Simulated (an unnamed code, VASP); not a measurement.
## Two plane-wave programs on SrO

Contents of INCAR:

```
  PREC = Accurate
  ENCUT = 600
  EDIFF = 1E-6
  ISMEAR = 0
  SIGMA = 0.02
  LREAL = False
  LASPH = True
  NELM = 120
  ALGO = Normal
  ISIF = 2
  LWAVE = False
  LCHARG = False
  NBANDS = 15
  GGA_COMPAT = False
```

The input KPOINTS:

```
Automatic mesh
0
Gamma
  8 8 8
```

POSCAR

```
SrO
1.0
    0.0000000000      2.5323402355      2.5323402355
    2.5323402355      0.0000000000      2.5323402355
    2.5323402355      2.5323402355      0.0000000000
Sr O
1 1
Direct
    0.0000000000      0.0000000000      0.0000000000
    0.5000000000      0.5000000000      0.5000000000
```

Input for the unnamed code:

```yaml
crystal:
  lattice:
    - [0.0, 2.5323402355, 2.5323402355]
    - [2.5323402355, 0.0, 2.5323402355]
    - [2.5323402355, 2.5323402355, 0.0]
  atoms:
    - { symbol: Sr, position: [0.0, 0.0, 0.0] }
    - { symbol: O, position: [0.5, 0.5, 0.5] }
basis:
  ecutwfc: 420
kpoints:
  mp_grid: { grid: [8, 8, 8] }
  band_path:
    path:
      - [[0.0, 0.0, 0.0], [0.5, 0.0, 0.5], [0.625, 0.25, 0.625]]
      - [[0.375, 0.375, 0.75], [0.0, 0.0, 0.0], [0.5, 0.5, 0.5], [0.5, 0.25, 0.75], [0.5, 0.0, 0.5]]
    npoints: 10
hamiltonian:
  xc: lda
  pseudopotentials: { kind: paw, paw: { folder: soft_1 } }
scf:
  occupations: { method: gaussian, width: 0.02 }
  n_extra_bands: 7
output:
  forces: true
  stress: true
  eigenvalues: true
  write_density: true
  write_potential: true
  elf: true
  volumetric_format: npy
```

Alike in both runs: task single point; functional LDA; k mesh 8 × 8 × 8; occupations gaussian, width 0.02 eV; no spin polarisation.

|  | VASP | unnamed code |
| --- | --- | --- |
| version | VASP 6.6.1 | unnamed code |
| potentials or method | VASP PAW LDA potentials, release 64 (Sr_sv, O), cutoff 600 eV | scalar-relativistic, plane waves, PAW |
| valence electrons in the cell | 16 | 16 |

The unnamed code gave:

| Item | Value |
| --- | --- |
| gap on the k mesh at the Fermi level (eV) | 3.12 |
| least direct gap on the mesh (eV) | 3.16 |
| pressure (GPa) | 0.0 |

Question: Which values does VASP return?

Answer: gap on the k mesh at the Fermi level (eV): 3.06; least direct gap on the mesh (eV): 3.11; pressure (GPa): 0.7.

LDA's correlation is that of Perdew and Zunger in VASP and of Perdew and Wang (1992) in the unnamed code.

Time and hardware:

- unnamed code: 0.65 s of wall time on 4 threads of an Arm Neoverse V1, started by `dft run input.yaml --threads 4 --pin off --max-ram 12288MiB --backend cpu --events-out ev --progress --plain --runs-dir out`.

Each run was timed once on a shared host, so it is rough. A run may also have computed things that aren't shown. The unnamed code was a development build.
